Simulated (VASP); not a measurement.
Crystal: Be2SeO4.

```
Be Se O
1.0
     5.09898    0.00000    0.00000
     0.00000    5.09898    0.00000
     0.00000    0.00000    3.01270
Be Se O
2 1 4
Direct
  0.00000 0.50000 0.50000
  0.50000 0.00000 0.50000
  0.00000 0.00000 0.00000
  0.23500 0.23500 0.00000
  0.76500 0.23500 0.00000
  0.76500 0.76500 0.00000
  0.23500 0.76500 0.00000
```

The cell was generated, and may not be a known phase.

```yaml
Program: VASP 6.6.1
Task: relaxation of cell and atoms
Functional: PBE
Potentials_or_basis: VASP PAW PBE potentials, release 64 (Be, Se, O)
Cutoff: 600 eV
k_mesh: 3 × 3 × 4
Occupations: gaussian, width 0.15 eV
Spin: no spin polarisation
```

At the start: pressure 2.6 GPa; volume 11.19 Å³/atom.

Question: Where does the relaxation end?

Answer: Over 9 steps the energy falls by 357.8 meV/atom and the volume is 9.44 Å³/atom (-15.6 %); space group P4/mmm (No. 123, to 0.1 Å) before and after.

Step by step:
| step | energy change (eV) | largest force (eV/Å) | pressure (GPa) | volume (Å³) |
| --- | --- | --- | --- | --- |
| 1 | 0.0000 | 4.3007 | 2.65 | 78.33 |
| 2 | -0.4159 | 2.7489 | -23.15 | 79.47 |
| 3 | -1.5958 | 0.6933 | -16.93 | 79.14 |
| 4 | -2.4164 | 0.6842 | -5.65 | 67.78 |
| 5 | -2.4164 | 0.6841 | -5.56 | 67.73 |
| 6 | -2.3981 | 1.2432 | 6.82 | 64.73 |
| 7 | -2.5009 | 0.1504 | -0.22 | 66.26 |
| 8 | -2.5009 | 0.1690 | -0.10 | 66.23 |
| 9 | -2.5046 | 0.0605 | -0.20 | 66.11 |

Final structure:
```cif
data_structure
_symmetry_space_group_name_H-M 'P 1'
_symmetry_Int_Tables_number 1
_cell_length_a 5.0665
_cell_length_b 5.0665
_cell_length_c 2.5754
_cell_angle_alpha 90.000
_cell_angle_beta 90.000
_cell_angle_gamma 90.000
_cell_volume 66.11
loop_
_atom_site_label
_atom_site_type_symbol
_atom_site_fract_x
_atom_site_fract_y
_atom_site_fract_z
_atom_site_occupancy
Be1 Be 0.00000 0.50000 0.50000 1
Be2 Be 0.50000 0.00000 0.50000 1
Se1 Se 0.00000 0.00000 0.00000 1
O1 O 0.25160 0.25160 0.00000 1
O2 O 0.74840 0.25160 0.00000 1
O3 O 0.74840 0.74840 0.00000 1
O4 O 0.25160 0.74840 0.00000 1
```

Caveat: the k points lie up to 0.61 Å⁻¹ apart in the final cell; the volume moved by over 15 % at a fixed basis, so the end points are rough; the relaxation stopped at a loose force limit of 0.08 eV/Å, so its end isn't a converged minimum.

Run time: the PBE cell relaxation behind this (7 atoms in its input) needed 2.1 min on one MPI rank of Intel Xeon 8481C. The command was `mpirun -np 1 vasp_std > vasp.out`. The host was shared with other jobs, which can slow a run.
